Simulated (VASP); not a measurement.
Runs of VASP 6.6.1 on Co2PtO4. The structure is that of space group P-3m1 (No. 164), or close to it. The cells are those of the table. 

```tsv
task	cell	smearing	dipole correction	electric field (eV/Å)	atoms held fixed (from 0)	gap on the mesh (eV)	largest force (eV/Å)
single point	a = 2.810, b = 2.810, c = 22.825 Å, angles 90.0, 90.0, 120.0°, 7 atoms	gaussian 0.1 eV	no	-	-	none	1.62
single point	a = 2.810, b = 2.810, c = 22.825 Å, angles 90.0, 90.0, 120.0°, 7 atoms	gaussian 0.1 eV	yes	-	-	none	1.62
single point	a = 2.810, b = 2.810, c = 22.825 Å, angles 90.0, 90.0, 120.0°, 7 atoms	gaussian 0.1 eV	yes	0.6	-	none	1.74
relaxation of the atoms	atoms relaxed from a = 2.810, b = 2.810, c = 24.825 Å, angles 90.0, 90.0, 120.0°, 7 atoms	gaussian 0.1 eV	yes	-	[0, 4, 1]	none	-
single point	a = 2.810, b = 2.810, c = 22.825 Å, angles 90.0, 90.0, 120.0°, 7 atoms	fermi-dirac 0.025 eV	yes	-	-	none	(a)
single point	a = 2.810, b = 2.810, c = 22.825 Å, angles 90.0, 90.0, 120.0°, 7 atoms	gaussian 0.1 eV	yes	0.1	-	none	1.64
```

Alike in all rows: level PBEsol; potentials or basis VASP PAW PBE potentials, release 64 (O, Co, Pt); no spin polarisation; k mesh 12 × 12 × 1; cutoff (eV) 520.

Problem. Fill in the values left out.

Solution. (a) 1.63.

Caveats: the PAW data sets were made with another functional, which shifts forces and pressure a little; spin-orbit coupling is left out, which moves the levels of the heavy elements; the run has no spin polarisation; semilocal functionals often make such compounds metallic where correlation or magnetic order opens a gap, which also shifts bond lengths.

A k mesh can miss the band edges, and the runs leave out spin-orbit coupling on Pt.

A gap of «none» marks levels without a gap at the run's occupations.

Wall times with 7 atoms in the input: PBEsol single point (5 runs), 3.4 to 7.9 min each on one MPI rank of Intel Xeon 6975P-C; PBEsol relaxation, 16 min on one MPI rank of Intel Xeon Platinum 8488C (Sapphire Rapids). Launch command: `mpirun -np 1 vasp_std > vasp.out`. This isn't a like-for-like benchmark. The hosts were shared, so the times are rough.
